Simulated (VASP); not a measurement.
Write the native input for VASP 6.6.1 that does the following.

```yaml
Task: single point
Functional: LDA
Potentials_or_basis: VASP PAW LDA potentials, release 64 (V_sv, H)
Cutoff: 520 eV
k_mesh: 5 × 6 × 7
Occupations: gaussian, width 0.1 eV
Spin: collinear spin
Starting_moments: "[0.0, 2.0, 0.0, 0.0, 0.0, 0.0] μB"
Hubbard_terms: V d U = 5.5 eV
Dipole_correction: no
Further_INCAR_settings: ALGO = Normal; EDIFF = 1e-07; NBANDS = 28; ISYM = 0
```

The structure of VH2 lies in POSCAR:

```
VH2
1.0
   -2.1355000000     -2.1355000000     -4.2710000000
    2.1355000000     -2.1355000000      0.0000000000
   -2.1355000000     -2.1355000000      0.0000000000
V H
2 4
Direct
    0.0000000000      0.0000000000      0.0000000000
    0.5000000000      0.5000000000      0.0000000000
    0.7500000000      0.0000000000      0.7500000000
    0.2500000000      0.5000000000      0.7500000000
    0.7500000000      0.5000000000      0.2500000000
    0.2500000000      0.0000000000      0.2500000000
```

These files were run (other wordings do the same):

INCAR

```
SYSTEM = VH2
PREC = Accurate
ENCUT = 520
EDIFF = 1E-7
ISMEAR = 0
SIGMA = 0.1
LREAL = .False.
LASPH = .True.
NELM = 150
ALGO = Normal
ISIF = 2
LWAVE = .False.
LCHARG = .False.
ISPIN = 2
MAGMOM = 0 2 0 0 0 0
LORBIT = 11
LMAXMIX = 4
LDAU = .True.
LDAUTYPE = 2
LDAUL = 2 -1
LDAUU = 5.5 0
LDAUJ = 0 0
LDAUPRINT = 1
ISYM = 0
NBANDS = 28
```

KPOINTS

```
Automatic mesh
0
Gamma
  5 6 7
  0 0 0
```

Potentials or basis: VASP PAW LDA potentials, release 64 (V_sv, H).

The run is started by

```bash
$ cat potpaw_LDA.64/V_sv/POTCAR potpaw_LDA.64/H/POTCAR > POTCAR
$ mpirun -np 1 vasp_std > vasp.out
```

Results of the run:

* Pressure: 15.5 GPa
* Band gap on the k mesh: zero (filled and empty bands overlap)
* Net moment: 0.00 μB per cell
* Site moments: V -2.39, +2.39; H -0.00, +0.00 (each value once) μB
* Valence electrons inside the program's atomic spheres: V 11.63; H 0.60

Caveat: the stress differs along the axes, from 8 to 19 GPa; the U is typed as a test and isn't derived for this compound.

Run time: 3.6 min on 1 thread of Intel Xeon 8481C, with other jobs on the host, peak memory 0.27 GiB.
